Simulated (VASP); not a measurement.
# Co (Fd-3m) in VASP: further runs, part 2 of 2

VASP 6.6.1.

### 3 Single point, r2SCAN (14.29 Å³/atom)

This run uses another cell than the first one, of 14.29 Å³/atom.

Contents of POSCAR:

```
Co
1.0
    0.0000000000      2.4267328772      2.4267328772
    2.4267328772      0.0000000000      2.4267328772
    2.4267328772      2.4267328772      0.0000000000
Co
2
Direct
    0.1250000000      0.1250000000      0.1250000000
    0.8750000000      0.8750000000      0.8750000000
```

Contents of INCAR.step1:

```
PREC     = Accurate       # precision mode
ENCUT    = 520            # plane-wave cutoff, eV
ISMEAR   = -1             # smearing method
SIGMA    = 0.1            # smearing width, eV
LREAL    = False          # projectors in reciprocal space
LASPH    = True           # aspherical terms in the spheres
NELM     = 80             # most SCF steps
NBANDS   = 16             # bands
GGA      = PE             # functional
ALGO     = Normal         # electronic algorithm
EDIFF    = 1E-4           # SCF threshold, eV
LWAVE    = True           # write WAVECAR
LCHARG   = False          # write CHGCAR
```

Contents of INCAR.step2:

```
PREC     = Accurate       # precision mode
ENCUT    = 520            # plane-wave cutoff, eV
EDIFF    = 1E-6           # SCF threshold, eV
ISMEAR   = -1             # smearing method
SIGMA    = 0.1            # smearing width, eV
LREAL    = False          # projectors in reciprocal space
LASPH    = True           # aspherical terms in the spheres
NELM     = 80             # most SCF steps
ALGO     = Normal         # electronic algorithm
ISIF     = 2              # what is computed and relaxed
LWAVE    = False          # write WAVECAR
LCHARG   = False          # write CHGCAR
METAGGA  = R2SCAN         # meta-GGA
LMIXTAU  = True         
NBANDS   = 16             # bands
ISTART   = 1
```

Contents of KPOINTS:

```
regular mesh
0
Gamma
  13 13 13
```

Potentials or basis: VASP PAW PBE potentials, release 64 (Co).

Launch:

```bash
cat potpaw_PBE.64/Co/POTCAR > POTCAR
cp INCAR.step1 INCAR
mpirun -np 1 vasp_std > vasp.out
cp INCAR.step2 INCAR
mpirun -np 1 vasp_std > vasp.out
```

OUTCAR:

```text
PREC = Accurate
   ENCUT = 520
   EDIFF = 1E-6
   ISMEAR = -1
   LREAL = False
   LASPH = True
   NELM = 80
   ISIF = 2
   METAGGA = R2SCAN
   ISTART = 1

 ion  position               nearest neighbor table
   1  0.125  0.125  0.125-   2 2.10   2 2.10   2 2.10   2 2.10
   2  0.875  0.875  0.875-   1 2.10   1 2.10   1 2.10   1 2.10

  LATTYP: Found a face centered cubic cell.
 ALAT       =     4.8534657544

  Lattice vectors:

 A1 = (   0.0000000000,   2.4267328772,   2.4267328772)
 A2 = (   2.4267328772,   0.0000000000,   2.4267328772)
 A3 = (   2.4267328772,   2.4267328772,   0.0000000000)

Analysis of symmetry for initial positions (statically):
=====================================================================
 Subroutine PRICEL returns:
 Original cell was already a primitive cell.

 Routine SETGRP: Setting up the symmetry group for a
 face centered cubic supercell.

 Subroutine GETGRP returns: Found 48 space group operations
 (whereof 12 operations were pure point group operations)
 out of a pool of 48 trial point group operations.

The static configuration has the point symmetry D_3d.
 The point group associated with its full space group is O_h .

Analysis of symmetry for dynamics (positions and initial velocities):
=====================================================================
 Subroutine PRICEL returns:
 Original cell was already a primitive cell.

 Routine SETGRP: Setting up the symmetry group for a
 face centered cubic supercell.

 Subroutine GETGRP returns: Found 48 space group operations
 (whereof 12 operations were pure point group operations)
 out of a pool of 48 trial point group operations.

The dynamic configuration has the point symmetry D_3d.
 The point group associated with its full space group is O_h .

 Subroutine INISYM returns: Found 48 space group operations
 (whereof 12 operations are pure point group operations),
 and found     1 'primitive' translations

----------------------------------------------------------------------------------------

                                     Primitive cell

  volume of cell :      28.5822

  direct lattice vectors                    reciprocal lattice vectors
     0.000000000  2.426732877  2.426732877    -0.206038334  0.206038334  0.206038334
     2.426732877  0.000000000  2.426732877     0.206038334 -0.206038334  0.206038334
     2.426732877  2.426732877  0.000000000     0.206038334  0.206038334 -0.206038334

  length of vectors
     3.431918547  3.431918547  3.431918547     0.356868863  0.356868863  0.356868863

  position of ions in fractional coordinates (direct lattice)
     0.125000000  0.125000000  0.125000000
     0.875000000  0.875000000  0.875000000

  ion indices of the primitive-cell ions
   primitive index   ion index
                 1           1
                 2           2

----------------------------------------------------------------------------------------

 KPOINTS: regular mesh

Automatic generation of k-mesh.
 Grid dimensions read from file:
 generate k-points for:   13   13   13

 Generating k-lattice:

  Cartesian coordinates                     Fractional coordinates (reciprocal lattice)
    -0.015849103  0.015849103  0.015849103     0.076923077  0.000000000  0.000000000
     0.015849103 -0.015849103  0.015849103     0.000000000  0.076923077  0.000000000
     0.015849103  0.015849103 -0.015849103     0.000000000  0.000000000  0.076923077

  Length of vectors
     0.027451451  0.027451451  0.027451451

  Shift w.r.t. Gamma in fractional coordinates (k-lattice)
     0.000000000  0.000000000  0.000000000

 Subroutine IBZKPT returns following result:
 ===========================================

 Found     84 irreducible k-points:

 Following reciprocal coordinates:
            Coordinates               Weight
  0.000000  0.000000  0.000000      1.000000
  0.076923  0.000000  0.000000      8.000000
  0.153846  0.000000  0.000000      8.000000
  0.230769  0.000000  0.000000      8.000000
  0.307692  0.000000  0.000000      8.000000
  0.384615  0.000000  0.000000      8.000000
[... 16 lines left out ...]
  0.384615  0.153846  0.000000     24.000000
  0.461538  0.153846  0.000000     24.000000
 [... further k-points ...]
   k-points           NKPTS =     84   k-points in BZ     NKDIM =     84   number of bands    NBANDS=     16
   number of dos      NEDOS =    301   number of ions     NIONS =      2
   total plane-waves  NPLWV =  21952
   dimension x,y,z NGX =    28 NGY =   28 NGZ =   28
   dimension x,y,z NGXF=    56 NGYF=   56 NGZF=   56
   ions per type =               2
   NGX,Y,Z   is equivalent  to a cutoff of  13.56, 13.56, 13.56 a.u.
   NGXF,Y,Z  is equivalent  to a cutoff of  27.13, 27.13, 27.13 a.u.
 SYSTEM =  unknown system
   PREC   = accura    normal or accurate (medium, high low for compatibility)
   ISTART =      1    job   : 0-new  1-cont  2-samecut
   ICHARG =      0    charge: 1-file 2-atom 10-const
   ISPIN  =      1    spin polarized calculation?
   LNONCOLLINEAR =      F non collinear calculations
   LSORBIT =      F    spin-orbit coupling
   LASPH  =      T    aspherical Exc in radial PAW
   ENCUT  =  520.0 eV  38.22 Ry    6.18 a.u.   6.38  6.38  6.38*2*pi/ulx,y,z
   NELM   =     80;   NELMIN=  2; NELMDL=  0     # of ELM steps
   EDIFF  = 0.1E-05   stopping-criterion for ELM
   LREAL  =      F    real-space projection
   EDIFFG = 0.1E-04   stopping-criterion for IOM
   NSW    =      0    number of steps for IOM
   IBRION =     -1    ionic relax: 0-MD 1-quasi-New 2-CG
   NFREE  =      0    steps in history (QN), initial steepest desc. (CG)
   ISIF   =      2    stress and relaxation
   ISYM   =      2    0-nonsym 1-usesym 2-fastsym
   POTIM  = 0.5000    time-step for ionic-motion
   TEBEG  =    0.0;   TEEND  =   0.0 temperature during run
   PSTRESS=    0.0 pullay stress
   NELECT =      18.0000    total number of electrons
   NUPDOWN=      -1.0000    fix difference up-down
   EMIN   =  10.00;   EMAX   =-10.00  energy-range for DOS
   EFERMI =   0.00;   METHOD = LEGACY
   ISMEAR =    -1;   SIGMA  =   0.10  broadening in eV -4-tet -1-fermi 0-gaus
   EFERMI_NEDOS =   21; number of points for ismear=-14 and -15
   IALGO  =     38    algorithm
   IMIX   =      4    mixing-type and parameters
     AMIX     =   0.40;   BMIX     =  1.00
     AMIX_MAG =   1.60;   BMIX_MAG =  1.00
  volume/ion in A,a.u.               =      14.29        96.44
  Fermi-wavevector in a.u.,A,eV,Ry     =   1.403246  2.651750 26.791208  1.969098
  Thomas-Fermi vector in A             =   2.525927
   LORBIT       =      0    0 simple, 1 ext, 2 COOP (PROOUT), +10 PAW based schemes
   METAGGA = R2SCAN    functional components
   LHFCALC =     F    Hartree Fock is set to
   AEXX    =    0.0000 exact exchange contribution
   IVDW    =     0    specifies the selected vdW correction
   LEPSILON=     F    determine dielectric tensor
   LRPA    =     F    only Hartree local field effects (RPA)
 non-spin polarized calculation
  energy-cutoff  :      520.00
  volume of cell :       28.58
 maximum number of plane-waves:       787
 NGX is ok and might be reduce to    28
   NGX = 13   NGY = 13   NGZ = 13

 number of electron      17.9999998 magnetization

 Free energy of the ion-electron system (eV)
  ---------------------------------------------------
  ext. energy  EPLUGINS =         0.00000000
  ---------------------------------------------------
  free energy    TOTEN  =       -23.17225230 eV

  energy without entropy =      -23.03970758  energy(sigma->0) =      -23.10597994

 E-fermi :   6.6859     XC(G=0): -12.3543

 val. band max:        6.6824566832   @ k =   0.4615   0.3846   0.0769
 cond. band min:       6.6861901295   @ k =  -0.3077   0.3077   0.0000
 fundamental gap:      0.0037334463
 Fermi energy:         6.6858733383

 k-point     1 :       0.0000    0.0000    0.0000
  band No.  band energies     occupation
      1      -0.6644      2.00000
      2       3.3455      2.00000
      3       3.3455      2.00000
      4       3.5377      2.00000
      5       3.5377      2.00000
      6       3.5377      2.00000
[... 8 lines left out ...]
     15      21.1154      0.00000
     16      21.1154      0.00000
[... 419 lines left out ...]
 k-point    24 :       0.4615    0.1538    0.0000
  band No.  band energies     occupation
      1       2.5063      2.00000
      2       2.8924      2.00000
      3       3.5322      2.00000
      4       3.6018      2.00000
      5       3.8139      2.00000
      6       4.1331      2.00000
[... 8 lines left out ...]
     15      18.8036      0.00000
     16      23.7051      0.00000

 [... further k-points ...]

------------------------ aborting loop because EDIFF is reached ----------------------------------------

  FORCE on cell =-STRESS in cart. coord.  units (eV):
  Direction    XX          YY          ZZ          XY          YZ          ZX
  --------------------------------------------------------------------------------------
  -------------------------------------------------------------------------------------
  Total       -0.0749091     -0.0749091     -0.0749091      0.0000000      0.0000000      0.0000000
  in kB       -4.1990326     -4.1990326     -4.1990326      0.0000000      0.0000000      0.0000000
  external PRESSURE =      -4.1990326 kB  Pullay stress =       0.0000000 kB

 VOLUME and BASIS-vectors are now :
 -----------------------------------------------------------------------------
  energy-cutoff  :      520.00
  volume of cell :       28.58
      direct lattice vectors                 reciprocal lattice vectors
     0.000000000  2.426732877  2.426732877    -0.206038334  0.206038334  0.206038334
     2.426732877  0.000000000  2.426732877     0.206038334 -0.206038334  0.206038334
     2.426732877  2.426732877  0.000000000     0.206038334  0.206038334 -0.206038334

 POSITION                                       TOTAL-FORCE (eV/Angst)
 -----------------------------------------------------------------------------------
      0.60668      0.60668      0.60668        -0.000000      0.000000      0.000000
      4.24678      4.24678      4.24678         0.000000     -0.000000     -0.000000
 -----------------------------------------------------------------------------------
    total drift:                                0.000000      0.000000     -0.000000

  FREE ENERGIE OF THE ION-ELECTRON SYSTEM (eV)
  ---------------------------------------------------
  free  energy   TOTEN  =       -23.1722523019 eV

  energy  without entropy=      -23.0397075825  energy(sigma->0) =      -23.10597994
```

It took 89 s on 1 thread of AMD EPYC 9R45 (Zen 5), shared host; peak memory 0.15 GiB.

Results:

| Property | Result |
| --- | --- |
| Free energy | -23.1723 eV |
| Pressure | -0.4 GPa |
| Band gap on the k mesh | zero (bands 9 and 10 overlap by 0.88 eV) |

Caveat: the PAW data sets were made with another functional, which shifts forces and pressure a little; the run has no spin polarisation. Spin polarisation is off, so any magnetic state and its effect on volume and gap are missing.
